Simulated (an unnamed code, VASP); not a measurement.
**One calculation of CoSi, two programs**

File INCAR:

```
ALGO     = Normal         # electronic algorithm
EDIFF    = 1E-6           # SCF threshold, eV
ENCUT    = 600            # plane-wave cutoff, eV
GGA      = PE             # functional
GGA_COMPAT= False        
ISIF     = 2              # what is computed and relaxed
ISMEAR   = -1             # smearing method
ISPIN    = 2              # spin polarisation
LASPH    = True           # aspherical terms in the spheres
LCHARG   = True           # write CHGCAR
LELF     = True           # ELF
LMAXMIX  = 4              # l up to which the mixer works
LORBIT   = 11             # projections on sites
LREAL    = False          # projectors in reciprocal space
LVHAR    = True         
LWAVE    = False          # write WAVECAR
MAGMOM   = 0.6 0.6 0 0    # initial moments
NBANDS   = 25             # bands
NELM     = 200            # most SCF steps
PREC     = Accurate       # precision mode
SIGMA    = 0.03           # smearing width, eV
```

File KPOINTS:

```
k-points
0
Gamma
  13 13 13
```

Contents of POSCAR:

```
CoSi
1.0
    2.7813340000      2.7813340000      0.0000000000
    2.7813340000      0.0000000000      2.7813340000
    2.7813340000      0.0000000000     -2.7813340000
Co Si
2 2
Direct
    0.0000000000      0.0000000000      0.0000000000
    0.0000000000      0.5000000000      0.5000000000
    0.5000000000      0.2500000000      0.7500000000
    0.5000000000      0.7500000000      0.2500000000
```

Input for the unnamed code:

```yaml
crystal:
  lattice:
    - [2.781334, 2.781334, 0.0]
    - [2.781334, 0.0, 2.781334]
    - [2.781334, 0.0, -2.781334]
  atoms:
    - { symbol: Co, position: [0.0, 0.0, 0.0], spin: 0.6 }
    - { symbol: Co, position: [0.0, 0.5, 0.5], spin: 0.6 }
    - { symbol: Si, position: [0.5, 0.25, 0.75] }
    - { symbol: Si, position: [0.5, 0.75, 0.25] }
magnetization:
  spin_polarized: true
kpoints:
  mp_grid: { grid: [13, 13, 13] }
scf:
  occupations: { method: fermi_dirac, width: 0.03 }
  lower_state_search: "off"
hamiltonian:
  xc: pbe
  pseudopotentials: { kind: all_electron, datasets: crystal }
output:
  forces: true
  stress: true
  eigenvalues: true
```

Alike in both runs: task single point; functional PBE; k mesh 13 × 13 × 13; occupations fermi-dirac, width 0.03 eV; collinear spin.

|  | VASP | unnamed code |
| --- | --- | --- |
| version | VASP 6.6.1 | unnamed code |
| potentials or method | VASP PAW PBE potentials, release 64 (Co, Si), cutoff 600 eV | all-electron PAW with datasets made for the crystal, scalar-relativistic |

|  | VASP | unnamed code | unnamed code less VASP |
| --- | --- | --- | --- |
| pressure (GPa) | 0.9 | 1.3 | +0.36 |
| net moment per atom (μB) | 0.31 | 0.33 | +0.014 |
| size of the moment on the site where the two differ most (μB) | 0.62 | 0.66 | +0.037 |

Site moments also hang on the region over which each program counts them. The unnamed code ran all-electron here, and VASP with PAW potentials.

Cost of the runs:

- unnamed code: 31 s of wall time on 2 threads of an Intel Xeon Platinum 8488C (Sapphire Rapids), started by `dft run input.yaml --threads 2 --pin off --max-ram 6144MiB --backend cpu --events-out ev --progress --plain --runs-dir out`.

Each run was timed once on a shared host, so it is rough. A time includes anything else that the run computed. The unnamed code was a development build.
